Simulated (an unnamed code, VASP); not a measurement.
# Ga2BAs3: VASP beside the unnamed code

```
CELL_PARAMETERS angstrom
5.48816 0.00000 0.00000
-2.74408 4.75289 0.00000
0.00000 0.00000 7.22574
ATOMIC_POSITIONS crystal
Ga 0.00000 0.00000 0.30080
Ga 0.00000 0.00000 0.69920
B 0.00000 0.00000 0.00000
As 0.62863 0.00000 0.00000
As 0.00000 0.62863 0.00000
As 0.37137 0.37137 0.00000
```

Alike in both runs: functional PBE; k mesh 4 × 4 × 3; occupations gaussian, width 0.2 eV; no spin polarisation.

The unnamed code relaxed the structure, and its values are those at the end. VASP's run is a single point on that final structure, the one shown.

|  | VASP | unnamed code |
| --- | --- | --- |
| version | VASP 6.6.1 | unnamed code |
| potentials or method | VASP PAW PBE potentials, release 64 (Ga_d, B, As) | scalar-relativistic, plane waves, PAW |
| plane-wave cutoff (eV) | 500 | 420 |
| valence electrons in the cell | 44 | 74 |

VASP gave:

| Quantity | Value |
| --- | --- |
| gap on the k mesh at the Fermi level (eV) | none |
| pressure (GPa) | 0.0 |
| rms of the force components (eV/Å) | 0.011 |

**Question.** Which values does the unnamed code return?

**Answer.** gap on the k mesh at the Fermi level (eV): none; pressure (GPa): -0.1; rms of the force components (eV/Å): 0.009.

A gap of «none» marks a metal or a gap that the smearing closes. The functional is the same, so the differences come from potentials, cutoffs and numerics. VASP's potentials hold 44 valence electrons a cell and the unnamed code's 74, so a difference there can come from the potentials and not from the codes.

How long it took:

|  | VASP | unnamed code |
| --- | --- | --- |
| wall time | not given | 91 s |
| run on | 1 core | 1 thread |
| processor | Intel Xeon 8259CL | Intel Xeon Platinum 8259CL (Skylake/Cascade Lake) |
| launch command | `mpirun -np 1 vasp_std > vasp.out` | `dft run input.yaml --threads 1 --pin off --max-ram 2560MiB --backend cpu --events-out ev --progress --plain --runs-dir out` |

Each time is that of a single run on a host shared with other jobs, which can slow it. The unnamed code's time covers its whole relaxation, of 12 steps. The unnamed code was a development build. These times show the scale of the cost.
